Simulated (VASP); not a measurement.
# LiMgBN2 (I-4m2) in VASP: a series of runs

Runs on LiMgBN2. Level: r2SCAN. Tasks: single point.

All numbers are computed with VASP 6.6.1; they aren't measurements. Logs are shortened: lines on timing, memory, paths and dates and some standing lists are left out, and cuts for length are marked.

## 1. The cell of the first run

Symmetry: I-4m2, No. 119, tetragonal system. The conventional cell has a = 3.770 Å, b = 3.770 Å, c = 8.857 Å, α = 90.00°, β = 90.00°, γ = 90.00°. Li (site symmetry -4m2) has 4 N at 2.08 Å and 4 Mg at 2.67 Å and 4 B at 2.91 Å within 3.0 Å. Within 3.0 Å of Mg (site symmetry -4m2) lie 4 N at 2.08 Å and 4 Li at 2.67 Å and 4 B at 2.91 Å. Within 1.8 Å of B (site symmetry -4m2) lie 2 N at 1.34 Å. N (site symmetry 2mm) has 1 B at 1.34 Å within 1.8 Å.

## 2. Single point, r2SCAN

File POSCAR:

```
LiMgBN2
1.0
   -1.8851031237      1.8851031237      4.4285207952
    1.8851031237     -1.8851031237      4.4285207952
    1.8851031237      1.8851031237     -4.4285207952
Li Mg B N
1 1 1 2
Direct
    0.2500000000      0.7500000000      0.5000000000
    0.7500000000      0.2500000000      0.5000000000
    0.5000000000      0.5000000000      0.0000000000
    0.6508939408      0.6508939408      0.0000000000
    0.3491060592      0.3491060592      0.0000000000
```

File INCAR.step1:

```
ALGO = Normal
EDIFF = 1E-4
ENCUT = 520
GGA = PE
ISMEAR = 0
LASPH = T
LCHARG = F
LREAL = F
LWAVE = T
NBANDS = 17
NELM = 80
PREC = Accurate
SIGMA = 0.01
```

File INCAR.step2:

```
ALGO = Normal
EDIFF = 1E-6
ENCUT = 520
ISIF = 2
ISMEAR = 0
ISTART = 1
LASPH = T
LCHARG = F
LMIXTAU = T
LREAL = F
LWAVE = F
METAGGA = R2SCAN
NBANDS = 17
NELM = 80
PREC = Accurate
SIGMA = 0.01
```

File KPOINTS:

```
k-points
0
Gamma
  8 8 8
```

Potentials or basis: VASP PAW PBE potentials, release 64 (Li_sv, Mg, B, N).

Run with:

```
$ cat potpaw_PBE.64/Li_sv/POTCAR potpaw_PBE.64/Mg/POTCAR potpaw_PBE.64/B/POTCAR potpaw_PBE.64/N/POTCAR > POTCAR
$ cp INCAR.step1 INCAR
$ mpirun -np 1 vasp_std > vasp.out
$ cp INCAR.step2 INCAR
$ mpirun -np 1 vasp_std > vasp.out
```

OUTCAR:

```text
EDIFF = 1E-6
   ENCUT = 520
   ISIF = 2
   ISMEAR = 0
   ISTART = 1
   LASPH = T
   LREAL = F
   METAGGA = R2SCAN
   NELM = 80
   PREC = Accurate

 ion  position               nearest neighbor table
   1  0.250  0.750  0.500-   5 2.08   4 2.08   5 2.08   4 2.08   2 2.67   2 2.67   2 2.67   2 2.67

   2  0.750  0.250  0.500-   5 2.08   4 2.08   5 2.08   4 2.08   1 2.67   1 2.67   1 2.67   1 2.67
                             3 2.91   3 2.91   3 2.91   3 2.91
   3  0.500  0.500  0.000-   4 1.34   5 1.34   2 2.91   2 2.91   2 2.91   2 2.91
   4  0.651  0.651  0.000-   3 1.34   2 2.08   1 2.08   1 2.08   2 2.08
   5  0.349  0.349  0.000-   3 1.34   2 2.08   1 2.08   1 2.08   2 2.08

  LATTYP: Found a body centered tetragonal cell.
 ALAT       =     3.7702062474
 C/A-ratio  =     2.3492193820

  Lattice vectors:

 A1 = (  -1.8851031237,   1.8851031237,   4.4285207952)
 A2 = (   1.8851031237,  -1.8851031237,   4.4285207952)
 A3 = (   1.8851031237,   1.8851031237,  -4.4285207952)

Analysis of symmetry for initial positions (statically):
=====================================================================
 Subroutine PRICEL returns:
 Original cell was already a primitive cell.

 Routine SETGRP: Setting up the symmetry group for a
 body centered tetragonal supercell.

 Subroutine GETGRP returns: Found  8 space group operations
 (whereof  8 operations were pure point group operations)
 out of a pool of 16 trial point group operations.

The static configuration has the point symmetry D_2d.

Analysis of symmetry for dynamics (positions and initial velocities):
=====================================================================
 Subroutine PRICEL returns:
 Original cell was already a primitive cell.

 Routine SETGRP: Setting up the symmetry group for a
 body centered tetragonal supercell.

 Subroutine GETGRP returns: Found  8 space group operations
 (whereof  8 operations were pure point group operations)
 out of a pool of 16 trial point group operations.

The dynamic configuration has the point symmetry D_2d.

 Subroutine INISYM returns: Found  8 space group operations
 (whereof  8 operations are pure point group operations),
 and found     1 'primitive' translations

----------------------------------------------------------------------------------------

                                     Primitive cell

  volume of cell :      62.9490

  direct lattice vectors                    reciprocal lattice vectors
    -1.885103124  1.885103124  4.428520795     0.000000000  0.265237479  0.112904517
     1.885103124 -1.885103124  4.428520795     0.265237479  0.000000000  0.112904517
     1.885103124  1.885103124 -4.428520795     0.265237479  0.265237479  0.000000000

  length of vectors
     5.169044787  5.169044787  5.169044787     0.288267844  0.288267844  0.375102440

  position of ions in fractional coordinates (direct lattice)
     0.250000000  0.750000000  0.500000000
     0.750000000  0.250000000  0.500000000
     0.500000000  0.500000000  0.000000000
     0.650893941  0.650893941  0.000000000
     0.349106059  0.349106059  0.000000000

  ion indices of the primitive-cell ions
   primitive index   ion index
                 1           1
                 2           2
                 3           3
                 4           4
                 5           5

----------------------------------------------------------------------------------------

 KPOINTS: k-points

Automatic generation of k-mesh.
 Grid dimensions read from file:
 generate k-points for:    8    8    8

 Generating k-lattice:

  Cartesian coordinates                     Fractional coordinates (reciprocal lattice)
     0.000000000  0.033154685  0.014113065     0.125000000  0.000000000  0.000000000
     0.033154685  0.000000000  0.014113065     0.000000000  0.125000000  0.000000000
     0.033154685  0.033154685  0.000000000     0.000000000  0.000000000  0.125000000

  Length of vectors
     0.036033481  0.036033481  0.046887805

  Shift w.r.t. Gamma in fractional coordinates (k-lattice)
     0.000000000  0.000000000  0.000000000

 Subroutine IBZKPT returns following result:
 ===========================================

 Found     59 irreducible k-points:

 Following reciprocal coordinates:
            Coordinates               Weight
  0.000000  0.000000  0.000000      1.000000
  0.125000 -0.000000  0.000000      8.000000
  0.250000 -0.000000  0.000000      8.000000
  0.375000  0.000000  0.000000      8.000000
  0.500000 -0.000000  0.000000      4.000000
  0.125000  0.125000  0.000000      8.000000
[... 16 lines left out ...]
  0.250000  0.125000  0.125000     16.000000
  0.375000  0.125000  0.125000      8.000000
 [... further k-points ...]
   k-points           NKPTS =     59   k-points in BZ     NKDIM =     59   number of bands    NBANDS=     17
   number of dos      NEDOS =    301   number of ions     NIONS =      5
   total plane-waves  NPLWV =  64000
   dimension x,y,z NGX =    40 NGY =   40 NGZ =   40
   dimension x,y,z NGXF=    80 NGYF=   80 NGZF=   80
   ions per type =               1   1   1   2
   NGX,Y,Z   is equivalent  to a cutoff of  12.86, 12.86, 12.86 a.u.
   NGXF,Y,Z  is equivalent  to a cutoff of  25.73, 25.73, 25.73 a.u.
 SYSTEM =  unknown system
   PREC   = accura    normal or accurate (medium, high low for compatibility)
   ISTART =      1    job   : 0-new  1-cont  2-samecut
   ICHARG =      0    charge: 1-file 2-atom 10-const
   ISPIN  =      1    spin polarized calculation?
   LNONCOLLINEAR =      F non collinear calculations
   LSORBIT =      F    spin-orbit coupling
   LASPH  =      T    aspherical Exc in radial PAW
   ENCUT  =  520.0 eV  38.22 Ry    6.18 a.u.   9.61  9.61  9.61*2*pi/ulx,y,z
   NELM   =     80;   NELMIN=  2; NELMDL=  0     # of ELM steps
   EDIFF  = 0.1E-05   stopping-criterion for ELM
   LREAL  =      F    real-space projection
   EDIFFG = 0.1E-04   stopping-criterion for IOM
   NSW    =      0    number of steps for IOM
   IBRION =     -1    ionic relax: 0-MD 1-quasi-New 2-CG
   NFREE  =      0    steps in history (QN), initial steepest desc. (CG)
   ISIF   =      2    stress and relaxation
   ISYM   =      2    0-nonsym 1-usesym 2-fastsym
   POTIM  = 0.5000    time-step for ionic-motion
   TEBEG  =    0.0;   TEEND  =   0.0 temperature during run
   PSTRESS=    0.0 pullay stress
   NELECT =      18.0000    total number of electrons
   NUPDOWN=      -1.0000    fix difference up-down
   EMIN   =  10.00;   EMAX   =-10.00  energy-range for DOS
   EFERMI =   0.00;   METHOD = LEGACY
   ISMEAR =     0;   SIGMA  =   0.01  broadening in eV -4-tet -1-fermi 0-gaus
   EFERMI_NEDOS =   21; number of points for ismear=-14 and -15
   IALGO  =     38    algorithm
   IMIX   =      4    mixing-type and parameters
     AMIX     =   0.40;   BMIX     =  1.00
     AMIX_MAG =   1.60;   BMIX_MAG =  1.00
  volume/ion in A,a.u.               =      12.59        84.96
  Fermi-wavevector in a.u.,A,eV,Ry     =   1.078539  2.038144 15.826941  1.163247
  Thomas-Fermi vector in A             =   2.214481
   LORBIT       =      0    0 simple, 1 ext, 2 COOP (PROOUT), +10 PAW based schemes
   METAGGA = R2SCAN    functional components
   LHFCALC =     F    Hartree Fock is set to
   AEXX    =    0.0000 exact exchange contribution
   IVDW    =     0    specifies the selected vdW correction
   LEPSILON=     F    determine dielectric tensor
   LRPA    =     F    only Hartree local field effects (RPA)
 non-spin polarized calculation
 Gauss-broadening in eV      SIGMA  =   0.01
  energy-cutoff  :      520.00
  volume of cell :       62.95
 maximum number of plane-waves:      1718
 NGX is ok and might be reduce to    40

 number of electron      18.0000001 magnetization

 Free energy of the ion-electron system (eV)
  ---------------------------------------------------
  ext. energy  EPLUGINS =         0.00000000
  ---------------------------------------------------
  free energy    TOTEN  =       -37.74789776 eV

  energy without entropy =      -37.74789776  energy(sigma->0) =      -37.74789776

 E-fermi :   0.9602     XC(G=0):  -9.1673

 val. band max:        0.7653858456   @ k =   0.5000   0.5000   0.5000
 cond. band min:       3.7430947956   @ k =   0.0000   0.0000   0.0000
 fundamental gap:      2.9777089499
 Fermi energy:         0.9601883084

 k-point     1 :       0.0000    0.0000    0.0000
  band No.  band energies     occupation
      1     -44.0515      2.00000
      2     -14.5475      2.00000
      3     -13.4828      2.00000
      4      -4.2240      2.00000
      5      -1.9067      2.00000
      6      -1.4208      2.00000
[... 9 lines left out ...]
     16      14.2586      0.00000
     17      14.2586      0.00000

 k-point     2 :       0.1250   -0.0000    0.0000
  band No.  band energies     occupation
      1     -44.0514      2.00000
      2     -14.5067      2.00000
      3     -13.5013      2.00000
      4      -4.1832      2.00000
      5      -2.1456      2.00000
      6      -1.6484      2.00000
[... 9 lines left out ...]
     16      13.8811      0.00000
     17      13.9595      0.00000

 k-point     3 :       0.2500   -0.0000    0.0000
  band No.  band energies     occupation
      1     -44.0510      2.00000
      2     -14.3999      2.00000
      3     -13.5525      2.00000
      4      -4.0924      2.00000
      5      -2.7674      2.00000
      6      -1.8664      2.00000
[... 9 lines left out ...]
     16      12.7867      0.00000
     17      13.4564      0.00000

 k-point     4 :       0.3750    0.0000    0.0000
  band No.  band energies     occupation
      1     -44.0506      2.00000
      2     -14.2755      2.00000
      3     -13.6189      2.00000
      4      -4.0177      2.00000
      5      -3.3094      2.00000
      6      -1.9630      2.00000
[... 9 lines left out ...]
     16      12.0665      0.00000
     17      14.1155      0.00000

 k-point     5 :       0.5000   -0.0000    0.0000
  band No.  band energies     occupation
      1     -44.0504      2.00000
      2     -14.2150      2.00000
      3     -13.6546      2.00000
      4      -3.9942      2.00000
      5      -3.5112      2.00000
      6      -1.9830      2.00000
[... 9 lines left out ...]
     16      11.6094      0.00000
     17      14.1483      0.00000

 k-point     6 :       0.1250    0.1250    0.0000
  band No.  band energies     occupation
      1     -44.0512      2.00000
      2     -14.4515      2.00000
      3     -13.5372      2.00000
      4      -4.1078      2.00000
      5      -2.4278      2.00000
      6      -1.8009      2.00000
[... 9 lines left out ...]
     16      13.0950      0.00000
     17      13.9545      0.00000
[... 281 lines left out ...]
 k-point    21 :       0.5000    0.5000    0.0000
  band No.  band energies     occupation
      1     -44.0495      2.00000
      2     -14.0958      2.00000
      3     -13.5894      2.00000
      4      -3.5559      2.00000
      5      -3.3196      2.00000
      6      -2.6973      2.00000
[... 9 lines left out ...]
     16      13.6815      0.00000
     17      13.8808      0.00000

 k-point    22 :       0.1250    0.1250    0.1250
  band No.  band energies     occupation
      1     -44.0505      2.00000
      2     -14.3037      2.00000
      3     -13.5607      2.00000
      4      -3.9794      2.00000
      5      -2.8530      2.00000
      6      -2.1752      2.00000
[... 9 lines left out ...]
     16      12.3979      0.00000
     17      13.6925      0.00000

 k-point    23 :       0.2500    0.1250    0.1250
  band No.  band energies     occupation
      1     -44.0501      2.00000
      2     -14.2025      2.00000
      3     -13.6017      2.00000
      4      -3.8445      2.00000
      5      -3.2127      2.00000
      6      -2.3422      2.00000
[... 9 lines left out ...]
     16      12.4016      0.00000
     17      14.0857      0.00000

 k-point    24 :       0.3750    0.1250    0.1250
  band No.  band energies     occupation
      1     -44.0500      2.00000
      2     -14.1554      2.00000
      3     -13.6232      2.00000
      4      -3.7773      2.00000
      5      -3.3894      2.00000
      6      -2.3648      2.00000
[... 9 lines left out ...]
     16      12.4367      0.00000
     17      14.2696      0.00000

 [... further k-points ...]
[... 5 lines left out ...]
  --------------------------------------------------------------------------------------
  -------------------------------------------------------------------------------------
  Total       -0.2280513     -0.2280513     -0.0364015      0.0000000      0.0000000      0.0000000
  in kB       -5.8043574     -5.8043574     -0.9264895      0.0000000      0.0000000      0.0000000
  external PRESSURE =      -4.1784015 kB  Pullay stress =       0.0000000 kB

 VOLUME and BASIS-vectors are now :
 -----------------------------------------------------------------------------
  energy-cutoff  :      520.00
  volume of cell :       62.95
      direct lattice vectors                 reciprocal lattice vectors
    -1.885103124  1.885103124  4.428520795     0.000000000  0.265237479  0.112904517
     1.885103124 -1.885103124  4.428520795     0.265237479  0.000000000  0.112904517
     1.885103124  1.885103124 -4.428520795     0.265237479  0.265237479  0.000000000

 POSITION                                       TOTAL-FORCE (eV/Angst)
 -----------------------------------------------------------------------------------
      1.88510      0.00000      2.21426        -0.000000     -0.000000     -0.000000
      0.00000      1.88510      2.21426        -0.000000     -0.000000     -0.000000
      0.00000      0.00000      4.42852        -0.000000     -0.000000     -0.000000
      0.00000      0.00000      5.76499         0.000000      0.000000      0.019939
      0.00000      0.00000      3.09205         0.000000      0.000000     -0.019939
 -----------------------------------------------------------------------------------
    total drift:                                0.000001     -0.000001     -0.000000

  FREE ENERGIE OF THE ION-ELECTRON SYSTEM (eV)
  ---------------------------------------------------
  free  energy   TOTEN  =       -37.7478977615 eV

  energy  without entropy=      -37.7478977615  energy(sigma->0) =      -37.74789776
```

Run time: 3.1 min. Hardware: 1 thread of Intel Xeon 6975P-C (Granite Rapids), shared host; peak memory 0.3 GiB.

What came out:

| Item | Value |
| --- | --- |
| Free energy | -37.7479 eV |
| Largest force | 0.020 eV/Å |
| Band gap on the k mesh | 2.98 eV (least direct gap 3.88 eV) |

Forces in eV/Å, atoms in the order of the input:
```
Li   0.000  0.000  0.000
Mg   0.000  0.000  0.000
B    0.000  0.000  0.000
N    0.000  0.000  0.020
N    0.000  0.000 -0.020
```

Levels at points of the mesh, in eV from the valence-band top:
| k point | band 7 | band 8 | band 9 | band 10 | band 11 | band 12 |
| --- | --- | --- | --- | --- | --- | --- |
| (0.00, 0.00, 0.00) | -2.19 | -1.39 | -1.39 | 2.98 | 6.62 | 8.74 |
| (0.50, 0.00, 0.00) | -2.45 | -1.16 | -0.64 | 5.86 | 6.33 | 7.98 |
| (0.50, 0.50, 0.00) | -3.09 | -1.95 | -0.49 | 5.39 | 6.34 | 7.40 |
| (0.50, 0.50, 0.50) | -3.01 | 0.00 | 0.00 | 3.88 | 7.16 | 7.41 |

Caveat: the cutoff is under 1.25 times the usual one of these potentials, so pressure, stress and relaxed cells hold a basis-set (Pulay) error; the PAW data sets were made with another functional, which shifts forces and pressure a little. A k mesh can miss the band edges.

(Continued in part 2 of 2.)
